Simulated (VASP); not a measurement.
# Sc3AlN4 (P-43m) in VASP: further runs

Runs on Sc3AlN4. Level: PBE. Tasks: single point, relaxation of cell and atoms.

Everything below comes from runs of VASP 6.6.1. Logs are shortened: lines on timing, memory, paths and dates and some standing lists are left out, and cuts for length are marked.

## (1) The cell of the first run

Symmetry: P-43m, No. 215, cubic system. Conventional cell: a = 4.769 Å, b = 4.769 Å, c = 4.769 Å, α = 90.00°, β = 90.00°, γ = 90.00°. Sc (site symmetry -42m) has 4 N at 2.10 Å within 2.8 Å. Within 2.6 Å of Al (site symmetry -43m) lie 4 N at 1.96 Å. Within 2.6 Å of N (site symmetry 3m) lie 1 Al at 1.96 Å and 3 Sc at 2.10 Å.

## (2) Single point, PBE

File INCAR:

```
ALGO = Normal ; EDIFF = 1E-7
ENCUT = 520 ; GGA = PE
ISIF = 2 ; ISMEAR = 0
LASPH = True ; LCHARG = True
LELF = True ; LREAL = False
LVHAR = True ; LWAVE = False
NBANDS = 38 ; NELM = 100
PREC = Accurate ; SIGMA = 0.01
```

File KPOINTS:

```
k-points
0
Gamma
  6 6 6
```

File POSCAR:

```
Sc3AlN4
1.0
    4.7691441667      0.0000000000      0.0000000000
    0.0000000000      4.7691441667      0.0000000000
    0.0000000000      0.0000000000      4.7691441667
Sc Al N
3 1 4
Direct
    0.5000000000      0.5000000000      0.0000000000
    0.5000000000      0.0000000000      0.5000000000
    0.0000000000      0.5000000000      0.5000000000
    0.0000000000      0.0000000000      0.0000000000
    0.7629407808      0.7629407808      0.2370592192
    0.7629407808      0.2370592192      0.7629407808
    0.2370592192      0.7629407808      0.7629407808
    0.2370592192      0.2370592192      0.2370592192
```

Potentials or basis: VASP PAW PBE potentials, release 64 (Sc_sv, Al, N).

Launch:

```
> cat potpaw_PBE.64/Sc_sv/POTCAR potpaw_PBE.64/Al/POTCAR potpaw_PBE.64/N/POTCAR > POTCAR
> mpirun -np 1 vasp_std > vasp.out
```

OUTCAR:

```text
EDIFF = 1E-7
   ENCUT = 520
   GGA = PE
   ISIF = 2
   ISMEAR = 0
   LASPH = True
   LREAL = False
   NELM = 100
   PREC = Accurate

 ion  position               nearest neighbor table
   1  0.500  0.500  0.000-   5 2.10   6 2.10   7 2.10   8 2.10   3 3.37   4 3.37   2 3.37   2 3.37
                             3 3.37   2 3.37   4 3.37   2 3.37   3 3.37   4 3.37   3 3.37   4 3.37
   2  0.500  0.000  0.500-   5 2.10   6 2.10   7 2.10   8 2.10   3 3.37   4 3.37   1 3.37   1 3.37
                             4 3.37   1 3.37   3 3.37   1 3.37   3 3.37   4 3.37   4 3.37   3 3.37
   3  0.000  0.500  0.500-   5 2.10   6 2.10   7 2.10   8 2.10   2 3.37   4 3.37   1 3.37   1 3.37
                             4 3.37   2 3.37   4 3.37   4 3.37   1 3.37   2 3.37   1 3.37   2 3.37
   4  0.000  0.000  0.000-   5 1.96   6 1.96   7 1.96   8 1.96   2 3.37   3 3.37   1 3.37   2 3.37
                             3 3.37   1 3.37   3 3.37   3 3.37   1 3.37   2 3.37   2 3.37   1 3.37
   5  0.763  0.763  0.237-   4 1.96   2 2.10   3 2.10   1 2.10
   6  0.763  0.237  0.763-   4 1.96   2 2.10   3 2.10   1 2.10
   7  0.237  0.763  0.763-   4 1.96   2 2.10   3 2.10   1 2.10
   8  0.237  0.237  0.237-   4 1.96   2 2.10   3 2.10   1 2.10

  LATTYP: Found a simple cubic cell.
 ALAT       =     4.7691441667

  Lattice vectors:

 A1 = (   4.7691441667,   0.0000000000,   0.0000000000)
 A2 = (   0.0000000000,   4.7691441667,   0.0000000000)
 A3 = (   0.0000000000,   0.0000000000,   4.7691441667)

Analysis of symmetry for initial positions (statically):
=====================================================================
 Subroutine PRICEL returns:
 Original cell was already a primitive cell.

 Routine SETGRP: Setting up the symmetry group for a
 simple cubic supercell.

 Subroutine GETGRP returns: Found 24 space group operations
 (whereof 24 operations were pure point group operations)
 out of a pool of 48 trial point group operations.

The static configuration has the point symmetry T_d .

Analysis of symmetry for dynamics (positions and initial velocities):
=====================================================================
 Subroutine PRICEL returns:
 Original cell was already a primitive cell.

 Routine SETGRP: Setting up the symmetry group for a
 simple cubic supercell.

 Subroutine GETGRP returns: Found 24 space group operations
 (whereof 24 operations were pure point group operations)
 out of a pool of 48 trial point group operations.

The dynamic configuration has the point symmetry T_d .

 Subroutine INISYM returns: Found 24 space group operations
 (whereof 24 operations are pure point group operations),
 and found     1 'primitive' translations

----------------------------------------------------------------------------------------

                                     Primitive cell

  volume of cell :     108.4729

  direct lattice vectors                    reciprocal lattice vectors
     4.769144167  0.000000000  0.000000000     0.209681227  0.000000000  0.000000000
     0.000000000  4.769144167  0.000000000     0.000000000  0.209681227  0.000000000
     0.000000000  0.000000000  4.769144167     0.000000000  0.000000000  0.209681227

  length of vectors
     4.769144167  4.769144167  4.769144167     0.209681227  0.209681227  0.209681227

  position of ions in fractional coordinates (direct lattice)
     0.500000000  0.500000000  0.000000000
     0.500000000  0.000000000  0.500000000
     0.000000000  0.500000000  0.500000000
     0.000000000  0.000000000  0.000000000
     0.762940781  0.762940781  0.237059219
     0.762940781  0.237059219  0.762940781
     0.237059219  0.762940781  0.762940781
     0.237059219  0.237059219  0.237059219

  ion indices of the primitive-cell ions
   primitive index   ion index
                 1           1
                 2           2
                 3           3
                 4           4
                 5           5
                 6           6
                 7           7
                 8           8

----------------------------------------------------------------------------------------

 KPOINTS: k-points

Automatic generation of k-mesh.
 Grid dimensions read from file:
 generate k-points for:    6    6    6

 Generating k-lattice:

  Cartesian coordinates                     Fractional coordinates (reciprocal lattice)
     0.034946871  0.000000000  0.000000000     0.166666667  0.000000000  0.000000000
     0.000000000  0.034946871  0.000000000     0.000000000  0.166666667  0.000000000
     0.000000000  0.000000000  0.034946871     0.000000000  0.000000000  0.166666667

  Length of vectors
     0.034946871  0.034946871  0.034946871

  Shift w.r.t. Gamma in fractional coordinates (k-lattice)
     0.000000000  0.000000000  0.000000000

 Subroutine IBZKPT returns following result:
 ===========================================

 Found     20 irreducible k-points:

 Following reciprocal coordinates:
            Coordinates               Weight
  0.000000  0.000000  0.000000      1.000000
  0.166667  0.000000  0.000000      6.000000
  0.333333  0.000000  0.000000      6.000000
  0.500000  0.000000  0.000000      3.000000
  0.166667  0.166667  0.000000     12.000000
  0.333333  0.166667  0.000000     24.000000
[... 12 lines left out ...]
  0.500000  0.500000  0.333333      6.000000
  0.500000  0.500000  0.500000      1.000000
   k-points           NKPTS =     20   k-points in BZ     NKDIM =     20   number of bands    NBANDS=     38
   number of dos      NEDOS =    301   number of ions     NIONS =      8
   total plane-waves  NPLWV =  46656
   dimension x,y,z NGX =    36 NGY =   36 NGZ =   36
   dimension x,y,z NGXF=    72 NGYF=   72 NGZF=   72
   ions per type =               3   1   4
   NGX,Y,Z   is equivalent  to a cutoff of  12.55, 12.55, 12.55 a.u.
   NGXF,Y,Z  is equivalent  to a cutoff of  25.10, 25.10, 25.10 a.u.
 SYSTEM =  unknown system
   PREC   = accura    normal or accurate (medium, high low for compatibility)
   ISTART =      0    job   : 0-new  1-cont  2-samecut
   ICHARG =      2    charge: 1-file 2-atom 10-const
   ISPIN  =      1    spin polarized calculation?
   LNONCOLLINEAR =      F non collinear calculations
   LSORBIT =      F    spin-orbit coupling
   LASPH  =      T    aspherical Exc in radial PAW
   ENCUT  =  520.0 eV  38.22 Ry    6.18 a.u.   8.87  8.87  8.87*2*pi/ulx,y,z
   NELM   =    100;   NELMIN=  2; NELMDL= -5     # of ELM steps
   EDIFF  = 0.1E-06   stopping-criterion for ELM
   LREAL  =      F    real-space projection
   EDIFFG = 0.1E-05   stopping-criterion for IOM
   NSW    =      0    number of steps for IOM
   IBRION =     -1    ionic relax: 0-MD 1-quasi-New 2-CG
   NFREE  =      0    steps in history (QN), initial steepest desc. (CG)
   ISIF   =      2    stress and relaxation
   ISYM   =      2    0-nonsym 1-usesym 2-fastsym
   POTIM  = 0.5000    time-step for ionic-motion
   TEBEG  =    0.0;   TEEND  =   0.0 temperature during run
   PSTRESS=    0.0 pullay stress
   NELECT =      56.0000    total number of electrons
   NUPDOWN=      -1.0000    fix difference up-down
   EMIN   =  10.00;   EMAX   =-10.00  energy-range for DOS
   EFERMI =   0.00;   METHOD = LEGACY
   ISMEAR =     0;   SIGMA  =   0.01  broadening in eV -4-tet -1-fermi 0-gaus
   EFERMI_NEDOS =   21; number of points for ismear=-14 and -15
   IALGO  =     38    algorithm
   IMIX   =      4    mixing-type and parameters
     AMIX     =   0.40;   BMIX     =  1.00
     AMIX_MAG =   1.60;   BMIX_MAG =  1.00
  volume/ion in A,a.u.               =      13.56        91.50
  Fermi-wavevector in a.u.,A,eV,Ry     =   1.313299  2.481776 23.466718  1.724755
  Thomas-Fermi vector in A             =   2.443632
   LORBIT       =      0    0 simple, 1 ext, 2 COOP (PROOUT), +10 PAW based schemes
   GGA     = PE    functional components
   LHFCALC =     F    Hartree Fock is set to
   AEXX    =    0.0000 exact exchange contribution
   IVDW    =     0    specifies the selected vdW correction
   LEPSILON=     F    determine dielectric tensor
   LRPA    =     F    only Hartree local field effects (RPA)
 non-spin polarized calculation
 Gauss-broadening in eV      SIGMA  =   0.01
  energy-cutoff  :      520.00
  volume of cell :      108.47
 maximum number of plane-waves:      2968
 NGX is ok and might be reduce to    36

 number of electron      56.0000010 magnetization

 Free energy of the ion-electron system (eV)
  ---------------------------------------------------
  ext. energy  EPLUGINS =         0.00000000
  ---------------------------------------------------
  free energy    TOTEN  =       -67.66543744 eV

  energy without entropy =      -67.66543744  energy(sigma->0) =      -67.66543744

 E-fermi :   3.5900     XC(G=0): -10.5013

 val. band max:        3.4104948088   @ k =   0.0000   0.0000   0.0000
 cond. band min:       5.8592684057   @ k =   0.0000   0.0000   0.0000
 fundamental gap:      2.4487735969
 Fermi energy:         3.5900474082

 k-point     1 :       0.0000    0.0000    0.0000
  band No.  band energies     occupation
      1     -43.8219      2.00000
      2     -43.7716      2.00000
      3     -43.7716      2.00000
      4     -22.7154      2.00000
      5     -22.7154      2.00000
      6     -22.7154      2.00000
[... 30 lines left out ...]
     37       9.2458      0.00000
     38       9.2459      0.00000

 k-point     2 :       0.1667    0.0000    0.0000
  band No.  band energies     occupation
      1     -43.8190      2.00000
      2     -43.7745      2.00000
      3     -43.7716      2.00000
      4     -22.7054      2.00000
      5     -22.7054      2.00000
      6     -22.6973      2.00000
[... 30 lines left out ...]
     37       9.2367      0.00000
     38       9.3754      0.00000
[... 695 lines left out ...]
     37       8.8125      0.00000
     38       8.8125      0.00000

 k-point    20 :       0.5000    0.5000    0.5000
  band No.  band energies     occupation
      1     -43.7881      2.00000
      2     -43.7881      2.00000
      3     -43.7881      2.00000
      4     -22.8390      2.00000
      5     -22.6261      2.00000
      6     -22.6261      2.00000
[... 30 lines left out ...]
     37       8.7514      0.00000
     38       8.7514      0.00000

------------------------ aborting loop because EDIFF is reached ----------------------------------------

  FORCE on cell =-STRESS in cart. coord.  units (eV):
  Direction    XX          YY          ZZ          XY          YZ          ZX
  --------------------------------------------------------------------------------------
  -------------------------------------------------------------------------------------
  Total        0.3441691      0.3441691      0.3441691     -0.0000000     -0.0000000     -0.0000000
  in kB        5.0834803      5.0834803      5.0834803     -0.0000000     -0.0000000     -0.0000000
  external PRESSURE =       5.0834803 kB  Pullay stress =       0.0000000 kB

 VOLUME and BASIS-vectors are now :
 -----------------------------------------------------------------------------
  energy-cutoff  :      520.00
  volume of cell :      108.47
      direct lattice vectors                 reciprocal lattice vectors
     4.769144167  0.000000000  0.000000000     0.209681227  0.000000000  0.000000000
     0.000000000  4.769144167  0.000000000     0.000000000  0.209681227  0.000000000
     0.000000000  0.000000000  4.769144167     0.000000000  0.000000000  0.209681227

 POSITION                                       TOTAL-FORCE (eV/Angst)
 -----------------------------------------------------------------------------------
      2.38457      2.38457      0.00000        -0.000000      0.000000     -0.000000
      2.38457      0.00000      2.38457        -0.000000      0.000000      0.000000
      0.00000      2.38457      2.38457        -0.000000      0.000000      0.000000
      0.00000      0.00000      0.00000        -0.000000      0.000000      0.000000
      3.63857      3.63857      1.13057         0.037389      0.037389     -0.037389
      3.63857      1.13057      3.63857         0.037389     -0.037389      0.037389
      1.13057      3.63857      3.63857        -0.037389      0.037389      0.037389
      1.13057      1.13057      1.13057        -0.037389     -0.037389     -0.037389
 -----------------------------------------------------------------------------------
    total drift:                                0.000000      0.000000      0.000000

  FREE ENERGIE OF THE ION-ELECTRON SYSTEM (eV)
  ---------------------------------------------------
  free  energy   TOTEN  =       -67.6654374444 eV

  energy  without entropy=      -67.6654374444  energy(sigma->0) =      -67.66543744
```

Run time: 75 s. Hardware: 1 thread of Intel Xeon 8481C, shared host; peak memory 0.24 GiB.

What came out:

* Free energy: -67.6654 eV
* Pressure: 0.5 GPa
* Largest force: 0.065 eV/Å
* Band gap on the k mesh: 2.45 eV

Forces on the atoms (eV/Å):
```
Sc   0.000  0.000  0.000
Sc   0.000  0.000  0.000
Sc   0.000  0.000  0.000
Al   0.000  0.000  0.000
N    0.037  0.037 -0.037
N    0.037 -0.037  0.037
N   -0.037  0.037  0.037
N   -0.037 -0.037 -0.037
```

## (3) Relaxation of cell and atoms, PBE

File INCAR:

```
SYSTEM = Sc3AlN4
  PREC = Accurate
  ENCUT = 600
  EDIFF = 1E-6
  ISMEAR = 0
  SIGMA = 0.01
  LREAL = .FALSE.
  LASPH = .TRUE.
  NELM = 80
  ALGO = Normal
  ISIF = 3
  LWAVE = .FALSE.
  LCHARG = .FALSE.
  GGA = PE
  IBRION = 2
  NSW = 80
  EDIFFG = -0.001
```

File KPOINTS:

```
Automatic mesh
0
G
  6 6 6
  0 0 0
```

File POSCAR:

```
Sc3AlN4
1.0
    4.7691715131      0.0000000000      0.0000000000
    0.0000000000      4.7691715131      0.0000000000
    0.0000000000      0.0000000000      4.7691715131
Sc Al N
3 1 4
Direct
    0.5000000000      0.5000000000      0.0000000000
    0.5000000000      0.0000000000      0.5000000000
    0.0000000000      0.5000000000      0.5000000000
    0.0000000000      0.0000000000      0.0000000000
    0.7629336992      0.7629336992      0.2370663008
    0.7629336992      0.2370663008      0.7629336992
    0.2370663008      0.7629336992      0.7629336992
    0.2370663008      0.2370663008      0.2370663008
```

Potentials or basis: VASP PAW PBE potentials, release 64 (Sc_sv, Al, N).

Launch:

```
> cat potpaw_PBE.64/Sc_sv/POTCAR potpaw_PBE.64/Al/POTCAR potpaw_PBE.64/N/POTCAR > POTCAR
> mpirun -np 1 vasp_std > vasp.out
```

Run time: 3.4 min. Hardware: 1 thread of Intel Xeon 8481C, shared host; peak memory 0.3 GiB.

It converged, with:

```
Free energy                           : -67.6722 eV
Relaxed volume                        : 13.60 Å³/atom
Relaxed cell                          : a = 4.773 Å, b = 4.773 Å, c = 4.773 Å, α = 90.00°, β = 90.00°, γ = 90.00°
Space group after relaxing (to 0.1 Å) : P-43m (No. 215)
Energy gained by relaxing             : 0.1 meV/atom
Ionic steps                           : 6
Pressure after relaxing               : 0.0 GPa
Band gap on the k mesh                : 2.43 eV
```

Step by step:
```tsv
step	energy change (eV)	largest force (eV/Å)	pressure (GPa)	volume (Å³)
1	0.0000	0.0661	0.43	108.47
2	-0.0005	0.0046	-0.39	109.05
3	-0.0008	0.0214	-0.10	108.84
4	-0.0008	0.0224	-0.07	108.83
5	-0.0008	0.0018	0.00	108.77
6	-0.0008	0.0001	0.00	108.76
```

Final structure:
```
Sc Al N
1.0
     4.77336    0.00000    0.00000
     0.00000    4.77336    0.00000
     0.00000    0.00000    4.77336
Sc Al N
3 1 4
Direct
  0.50000 0.50000 0.00000
  0.50000 0.00000 0.50000
  0.00000 0.50000 0.50000
  0.00000 0.00000 0.00000
  0.76332 0.76332 0.23668
  0.76332 0.23668 0.76332
  0.23668 0.76332 0.76332
  0.23668 0.23668 0.23668
```

Levels at points of the mesh, in eV from the valence-band top:
```
           k point  band 26  band 27  band 28  band 29  band 30  band 31
(0.00, 0.00, 0.00)     0.00     0.00     0.00     2.43     2.78     2.78
(0.50, 0.00, 0.00)    -0.59    -0.34    -0.34     2.68     2.68     3.31
(0.50, 0.50, 0.00)    -0.74    -0.74    -0.55     3.87     3.87     3.96
(0.50, 0.50, 0.50)    -0.80    -0.80    -0.80     3.84     4.81     4.81
```
